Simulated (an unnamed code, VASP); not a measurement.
**Two plane-wave programs on HfSi**

```
CELL_PARAMETERS angstrom
6.86284 0.00000 0.00000
0.00000 3.77516 0.00000
0.00000 0.00000 5.22504
ATOMIC_POSITIONS crystal
Hf 0.17561 0.25000 0.12613
Hf 0.32439 0.75000 0.62613
Hf 0.67561 0.25000 0.37387
Hf 0.82439 0.75000 0.87387
Si 0.04286 0.25000 0.63906
Si 0.45714 0.75000 0.13906
Si 0.54286 0.25000 0.86094
Si 0.95714 0.75000 0.36094
```

Alike in both runs: task single point; functional r2SCAN; k mesh 6 × 10 × 8; occupations gaussian, width 0.15 eV; no spin polarisation.

|  | VASP | unnamed code |
| --- | --- | --- |
| version | VASP 6.6.1 | unnamed code |
| potentials or method | VASP PAW PBE potentials, release 64 (Hf_pv, Si) | scalar-relativistic, plane waves, PAW |
| plane-wave cutoff (eV) | 520 | 500 |
| valence electrons in the cell | 56 | 120 |

The unnamed code gave:

| Property | Result |
| --- | --- |
| gap on the k mesh at the Fermi level (eV) | none |
| pressure (GPa) | 0.0 |
| rms of the force components (eV/Å) | 0.002 |

Question: Which values does VASP return?

Answer: gap on the k mesh at the Fermi level (eV): none; pressure (GPa): -0.3; rms of the force components (eV/Å): 0.004.

VASP's potentials were made for PBE, not for r2SCAN. Atom by atom the forces differ by 0.002 eV/Å (rms over components). A gap of «none» marks a metal or a gap that the smearing closes. With one functional, cell and mesh, what is left measures potentials, basis and numerics. VASP's potentials hold 56 valence electrons a cell and the unnamed code's 120, so a difference there can come from the potentials and not from the codes.

Neither program's run includes spin-orbit coupling.

Cost of the runs:

|  | VASP | unnamed code |
| --- | --- | --- |
| wall time | not given | 76 s |
| run on | 1 core | 2 threads |
| processor | virtual AMD Turin | Intel Xeon Platinum 8375C (Ice Lake) |
| launch command | `mpirun -np 1 vasp_std > vasp.out` | `dft run input.yaml --threads 2 --pin off --max-ram 5120MiB --backend cpu --events-out ev --progress --plain --runs-dir out` |

Each time is that of a single run on a shared host, so it is rough. A time includes anything else that the run computed. The unnamed code was a development build. These times show the scale of the cost.
